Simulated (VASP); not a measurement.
# Pt (Fm-3m) in VASP: notebook

Runs on Pt. Level: PBE. Tasks: single point, relaxation of cell and atoms.

All numbers are computed with VASP 6.6.1; they aren't measurements. Logs are shortened: lines on timing, memory, paths and dates and some standing lists are left out, and cuts for length are marked.

### 1 The cell of the first run

The structure is cubic, space group Fm-3m (No. 225). The conventional cell has a = 3.967 Å, b = 3.967 Å, c = 3.967 Å, α = 90.00°, β = 90.00°, γ = 90.00°. Within 3.7 Å of Pt (site symmetry m-3m) lie 12 Pt at 2.81 Å.

### 2 Single point, PBE

INCAR reads:

```
SYSTEM = Pt
PREC = Accurate ; ENCUT = 500
EDIFF = 1E-6 ; ISMEAR = 0
SIGMA = 0.1 ; LREAL = .FALSE.
LASPH = .TRUE. ; NELM = 120
ALGO = Normal ; ISIF = 2
LWAVE = .FALSE. ; LCHARG = .FALSE.
GGA = PE ; NBANDS = 11
GGA_COMPAT = .FALSE.
```

KPOINTS reads:

```
regular mesh
0
G
  8 8 8
  0 0 0
```

POSCAR reads:

```
Pt
1.0
    0.0000000000      1.9836070085      1.9836070085
    1.9836070085      0.0000000000      1.9836070085
    1.9836070085      1.9836070085      0.0000000000
Pt
1
Direct
    0.0000000000      0.0000000000      0.0000000000
```

Potentials or basis: VASP PAW PBE potentials, release 64 (Pt).

The run is started by

```bash
> cat potpaw_PBE.64/Pt/POTCAR > POTCAR
> mpirun -np 1 vasp_std > vasp.out
```

OUTCAR:

```text
SYSTEM = Pt
   PREC = Accurate
   ENCUT = 500
   EDIFF = 1E-6
   ISMEAR = 0
   LREAL = .FALSE.
   LASPH = .TRUE.
   NELM = 120
   ISIF = 2
   GGA = PE

 ion  position               nearest neighbor table
   1  0.000  0.000  0.000-

  LATTYP: Found a face centered cubic cell.
 ALAT       =     3.9672140170

  Lattice vectors:

 A1 = (   0.0000000000,   1.9836070085,   1.9836070085)
 A2 = (   1.9836070085,   0.0000000000,   1.9836070085)
 A3 = (   1.9836070085,   1.9836070085,   0.0000000000)

Analysis of symmetry for initial positions (statically):
=====================================================================
 Subroutine PRICEL returns:
 Original cell was already a primitive cell.

 Routine SETGRP: Setting up the symmetry group for a
 face centered cubic supercell.

 Subroutine GETGRP returns: Found 48 space group operations
 (whereof 48 operations were pure point group operations)
 out of a pool of 48 trial point group operations.

The static configuration has the point symmetry O_h .

Analysis of symmetry for dynamics (positions and initial velocities):
=====================================================================
 Subroutine PRICEL returns:
 Original cell was already a primitive cell.

 Routine SETGRP: Setting up the symmetry group for a
 face centered cubic supercell.

 Subroutine GETGRP returns: Found 48 space group operations
 (whereof 48 operations were pure point group operations)
 out of a pool of 48 trial point group operations.

The dynamic configuration has the point symmetry O_h .

 Subroutine INISYM returns: Found 48 space group operations
 (whereof 48 operations are pure point group operations),
 and found     1 'primitive' translations

----------------------------------------------------------------------------------------

                                     Primitive cell

  volume of cell :      15.6098

  direct lattice vectors                    reciprocal lattice vectors
     0.000000000  1.983607008  1.983607008    -0.252066058  0.252066058  0.252066058
     1.983607008  0.000000000  1.983607008     0.252066058 -0.252066058  0.252066058
     1.983607008  1.983607008  0.000000000     0.252066058  0.252066058 -0.252066058

  length of vectors
     2.805243934  2.805243934  2.805243934     0.436591220  0.436591220  0.436591220

  position of ions in fractional coordinates (direct lattice)
     0.000000000  0.000000000  0.000000000

  ion indices of the primitive-cell ions
   primitive index   ion index
                 1           1

----------------------------------------------------------------------------------------

 KPOINTS: regular mesh

Automatic generation of k-mesh.
 Grid dimensions read from file:
 generate k-points for:    8    8    8

 Generating k-lattice:

  Cartesian coordinates                     Fractional coordinates (reciprocal lattice)
    -0.031508257  0.031508257  0.031508257     0.125000000  0.000000000  0.000000000
     0.031508257 -0.031508257  0.031508257     0.000000000  0.125000000  0.000000000
     0.031508257  0.031508257 -0.031508257     0.000000000  0.000000000  0.125000000

  Length of vectors
     0.054573902  0.054573902  0.054573902

  Shift w.r.t. Gamma in fractional coordinates (k-lattice)
     0.000000000  0.000000000  0.000000000

 Subroutine IBZKPT returns following result:
 ===========================================

 Found     29 irreducible k-points:

 Following reciprocal coordinates:
            Coordinates               Weight
  0.000000  0.000000  0.000000      1.000000
  0.125000  0.000000  0.000000      8.000000
  0.250000  0.000000  0.000000      8.000000
  0.375000  0.000000  0.000000      8.000000
  0.500000  0.000000  0.000000      4.000000
  0.125000  0.125000  0.000000      6.000000
[... 16 lines left out ...]
  0.500000  0.250000  0.125000     48.000000
 -0.375000  0.250000  0.125000     24.000000
 [... further k-points ...]
   k-points           NKPTS =     29   k-points in BZ     NKDIM =     29   number of bands    NBANDS=     11
   number of dos      NEDOS =    301   number of ions     NIONS =      1
   total plane-waves  NPLWV =   8000
   dimension x,y,z NGX =    20 NGY =   20 NGZ =   20
   dimension x,y,z NGXF=    40 NGYF=   40 NGZF=   40
   ions per type =               1
   NGX,Y,Z   is equivalent  to a cutoff of  11.85, 11.85, 11.85 a.u.
   NGXF,Y,Z  is equivalent  to a cutoff of  23.71, 23.71, 23.71 a.u.
 SYSTEM =  Pt
   PREC   = accura    normal or accurate (medium, high low for compatibility)
   ISTART =      0    job   : 0-new  1-cont  2-samecut
   ICHARG =      2    charge: 1-file 2-atom 10-const
   ISPIN  =      1    spin polarized calculation?
   LNONCOLLINEAR =      F non collinear calculations
   LSORBIT =      F    spin-orbit coupling
   LASPH  =      T    aspherical Exc in radial PAW
   ENCUT  =  500.0 eV  36.75 Ry    6.06 a.u.   5.11  5.11  5.11*2*pi/ulx,y,z
   NELM   =    120;   NELMIN=  2; NELMDL= -5     # of ELM steps
   EDIFF  = 0.1E-05   stopping-criterion for ELM
   LREAL  =      F    real-space projection
   EDIFFG = 0.1E-04   stopping-criterion for IOM
   NSW    =      0    number of steps for IOM
   IBRION =     -1    ionic relax: 0-MD 1-quasi-New 2-CG
   NFREE  =      0    steps in history (QN), initial steepest desc. (CG)
   ISIF   =      2    stress and relaxation
   ISYM   =      2    0-nonsym 1-usesym 2-fastsym
   POTIM  = 0.5000    time-step for ionic-motion
   TEBEG  =    0.0;   TEEND  =   0.0 temperature during run
   PSTRESS=    0.0 pullay stress
   NELECT =      10.0000    total number of electrons
   NUPDOWN=      -1.0000    fix difference up-down
   EMIN   =  10.00;   EMAX   =-10.00  energy-range for DOS
   EFERMI =   0.00;   METHOD = LEGACY
   ISMEAR =     0;   SIGMA  =   0.10  broadening in eV -4-tet -1-fermi 0-gaus
   EFERMI_NEDOS =   21; number of points for ismear=-14 and -15
   IALGO  =     38    algorithm
   IMIX   =      4    mixing-type and parameters
     AMIX     =   0.40;   BMIX     =  1.00
     AMIX_MAG =   1.60;   BMIX_MAG =  1.00
  volume/ion in A,a.u.               =      15.61       105.34
  Fermi-wavevector in a.u.,A,eV,Ry     =   1.411267  2.666908 27.098379  1.991675
  Thomas-Fermi vector in A             =   2.533136
   LORBIT       =      0    0 simple, 1 ext, 2 COOP (PROOUT), +10 PAW based schemes
   GGA     = PE    functional components
   LHFCALC =     F    Hartree Fock is set to
   AEXX    =    0.0000 exact exchange contribution
   IVDW    =     0    specifies the selected vdW correction
   LEPSILON=     F    determine dielectric tensor
   LRPA    =     F    only Hartree local field effects (RPA)
 non-spin polarized calculation
 Gauss-broadening in eV      SIGMA  =   0.10
  energy-cutoff  :      500.00
  volume of cell :       15.61
 maximum number of plane-waves:       415
   NGX = 11   NGY = 11   NGZ = 11

 number of electron      10.0000002 magnetization

 Free energy of the ion-electron system (eV)
  ---------------------------------------------------
  ext. energy  EPLUGINS =         0.00000000
  ---------------------------------------------------
  free energy    TOTEN  =        -6.08655652 eV

  energy without entropy =       -6.07702870  energy(sigma->0) =       -6.08179261

 E-fermi :  10.5406     XC(G=0): -13.2918

 val. band max:       10.4098061989   @ k =  -0.3750   0.3750   0.0000
 cond. band min:      10.5487025587   @ k =  -0.2500   0.1250   0.0000
 fundamental gap:      0.1388963598
 Fermi energy:        10.5406076362

 k-point     1 :       0.0000    0.0000    0.0000
  band No.  band energies     occupation
      1       0.7800      2.00000
      2       7.0020      2.00000
      3       7.0020      2.00000
      4       7.0020      2.00000
      5       9.0313      2.00000
      6       9.0313      2.00000
      7      25.3493      0.00000
      8      30.1182      0.00000
      9      30.1182      0.00000
     10      30.1182      0.00000
     11      35.3466      0.00000

 k-point     2 :       0.1250    0.0000    0.0000
  band No.  band energies     occupation
      1       1.3709      2.00000
      2       6.7761      2.00000
      3       7.2100      2.00000
      4       7.2100      2.00000
      5       8.9391      2.00000
      6       8.9391      2.00000
      7      26.1781      0.00000
      8      27.6610      0.00000
      9      30.9996      0.00000
     10      30.9996      0.00000
     11      36.3877      0.00000

 k-point     3 :       0.2500    0.0000    0.0000
  band No.  band energies     occupation
      1       2.7708      2.00000
      2       6.6805      2.00000
      3       7.3567      2.00000
      4       7.3567      2.00000
      5       9.2049      2.00000
      6       9.2049      2.00000
      7      23.7153      0.00000
      8      26.9337      0.00000
      9      32.8673      0.00000
     10      32.8673      0.00000
     11      33.8467      0.00000

 k-point     4 :       0.3750    0.0000    0.0000
  band No.  band energies     occupation
      1       3.5722      2.00000
      2       7.0936      2.00000
      3       7.0936      2.00000
      4       8.2822      2.00000
      5      10.1060      2.00000
      6      10.1060      2.00000
      7      19.1287      0.00000
      8      25.5578      0.00000
      9      30.6919      0.00000
     10      30.6919      0.00000
     11      36.6769      0.00000

 k-point     5 :       0.5000    0.0000    0.0000
  band No.  band energies     occupation
      1       3.6279      2.00000
      2       6.9446      2.00000
      3       6.9446      2.00000
      4      10.2828      1.99973
      5      10.6057      0.35716
      6      10.6057      0.35716
      7      16.1702      0.00000
      8      24.9065      0.00000
      9      29.3519      0.00000
     10      29.3519      0.00000
     11      38.4186      0.00000
[... 211 lines left out ...]
 k-point    21 :       0.5000    0.5000    0.0000
  band No.  band energies     occupation
      1       3.8927      2.00000
      2       4.3252      2.00000
      3      10.5706      0.67105
      4      11.0301      0.00000
      5      11.0301      0.00000
      6      12.4609      0.00000
      7      19.1053      0.00000
      8      21.8967      0.00000
      9      21.8967      0.00000
     10      30.3352      0.00000
     11      33.4603      0.00000

 k-point    22 :       0.3750    0.2500    0.1250
  band No.  band energies     occupation
      1       4.0150      2.00000
      2       5.7603      2.00000
      3       6.9958      2.00000
      4       8.5740      2.00000
      5       8.6574      2.00000
      6      10.5958      0.43475
      7      23.8845      0.00000
      8      25.9989      0.00000
      9      28.3680      0.00000
     10      30.6924      0.00000
     11      34.3240      0.00000

 k-point    23 :       0.5000    0.2500    0.1250
  band No.  band energies     occupation
      1       4.8290      2.00000
      2       6.2388      2.00000
      3       6.5037      2.00000
      4       8.2986      2.00000
      5       9.8825      2.00000
      6      12.4380      0.00000
      7      19.6490      0.00000
      8      24.6993      0.00000
      9      26.6397      0.00000
     10      30.8012      0.00000
     11      34.6265      0.00000

 k-point    24 :      -0.3750    0.2500    0.1250
  band No.  band energies     occupation
      1       4.8557      2.00000
      2       6.0442      2.00000
      3       7.3400      2.00000
      4       8.0486      2.00000
      5      10.3928      1.96336
      6      14.9353      0.00000
      7      15.9032      0.00000
      8      25.0051      0.00000
      9      25.4960      0.00000
     10      29.5824      0.00000
     11      36.4249      0.00000

 [... further k-points ...]

------------------------ aborting loop because EDIFF is reached ----------------------------------------

  FORCE on cell =-STRESS in cart. coord.  units (eV):
  Direction    XX          YY          ZZ          XY          YZ          ZX
  --------------------------------------------------------------------------------------
  -------------------------------------------------------------------------------------
  Total       -0.0589901     -0.0589901     -0.0589901      0.0000000      0.0000000     -0.0000000
  in kB       -6.0547064     -6.0547064     -6.0547064      0.0000000      0.0000000     -0.0000000
  external PRESSURE =      -6.0547064 kB  Pullay stress =       0.0000000 kB

 VOLUME and BASIS-vectors are now :
 -----------------------------------------------------------------------------
  energy-cutoff  :      500.00
  volume of cell :       15.61
      direct lattice vectors                 reciprocal lattice vectors
     0.000000000  1.983607008  1.983607008    -0.252066058  0.252066058  0.252066058
     1.983607008  0.000000000  1.983607008     0.252066058 -0.252066058  0.252066058
     1.983607008  1.983607008  0.000000000     0.252066058  0.252066058 -0.252066058

 POSITION                                       TOTAL-FORCE (eV/Angst)
 -----------------------------------------------------------------------------------
      0.00000      0.00000      0.00000         0.000000      0.000000      0.000000
 -----------------------------------------------------------------------------------
    total drift:                                0.000000      0.000000      0.000000

  FREE ENERGIE OF THE ION-ELECTRON SYSTEM (eV)
  ---------------------------------------------------
  free  energy   TOTEN  =        -6.0865565242 eV

  energy  without entropy=       -6.0770286999  energy(sigma->0) =       -6.08179261
```

Run time: 3 s. Hardware: 1 thread of Intel Xeon 8481C, shared host; peak memory 0.13 GiB.

Results:

```yaml
Free_energy: -6.0866 eV
Pressure: -0.6 GPa
Band_gap_on_the_k_mesh: zero (bands 5 and 6 overlap by 2.09 eV)
```

Levels at points of the mesh, in eV from the Fermi level:
| k point | band 1 | band 2 | band 3 | band 4 | band 5 | band 6 | band 7 | band 8 | band 9 | band 10 |
| --- | --- | --- | --- | --- | --- | --- | --- | --- | --- | --- |
| (0.00, 0.00, 0.00) | -9.76 | -3.54 | -3.54 | -3.54 | -1.51 | -1.51 | 14.81 | 19.58 | 19.58 | 19.58 |
| (0.50, 0.00, 0.00) | -6.91 | -3.60 | -3.60 | -0.26 | 0.07 | 0.07 | 5.63 | 14.37 | 18.81 | 18.81 |
| (0.50, 0.50, 0.00) | -6.65 | -6.22 | 0.03 | 0.49 | 0.49 | 1.92 | 8.56 | 11.36 | 11.36 | 19.79 |

Caveat: spin-orbit coupling is left out, which moves the levels of the heavy elements.

(Part 1 of 2 ends here.)

The gap in the log of VASP goes by the Fermi energy; the results here count the filled bands.